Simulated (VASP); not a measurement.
Wanted: the native input for a VASP 6.6.1 run.

| Item | Value |
| --- | --- |
| Task | single point |
| Functional | PBE |
| Potentials or basis | VASP PAW PBE potentials, release 64 (Be, S) |
| Cutoff | 600 eV |
| k mesh | 10 × 10 × 10 |
| Occupations | gaussian, width 0.01 eV |
| Spin | no spin polarisation |
| Dipole correction | no |
| Further INCAR settings | ALGO = Normal; EDIFF = 1e-06; NBANDS = 11 |

The structure of BeS lies in POSCAR:

```
BeS
1.0
    0.0000000000      2.4343062304      2.4343062304
    2.4343062304      0.0000000000      2.4343062304
    2.4343062304      2.4343062304      0.0000000000
Be S
1 1
Direct
    0.0000000000      0.0000000000      0.0000000000
    0.2500000000      0.2500000000      0.2500000000
```

One way to write it, as run:

INCAR

```
PREC = Accurate
ENCUT = 600
EDIFF = 1E-6
ISMEAR = 0
SIGMA = 0.01
LREAL = False
LASPH = True
NELM = 120
ALGO = Normal
ISIF = 2
LWAVE = False
LCHARG = False
GGA = PE
NBANDS = 11
GGA_COMPAT = False
```

KPOINTS

```
regular mesh
0
Gamma
  10 10 10
```

Potentials or basis: VASP PAW PBE potentials, release 64 (Be, S).

The run is started by

```sh
$ cat potpaw_PBE.64/Be/POTCAR potpaw_PBE.64/S/POTCAR > POTCAR
$ mpirun -np 1 vasp_std > vasp.out
```

It gave:

```yaml
Pressure: 0.5 GPa
Band_gap_on_the_k_mesh: 3.14 eV, indirect (least direct gap 5.67 eV)
```

Run time: 29 s on 1 thread of AMD EPYC 7R13 (shared host), peak memory 0.13 GiB.
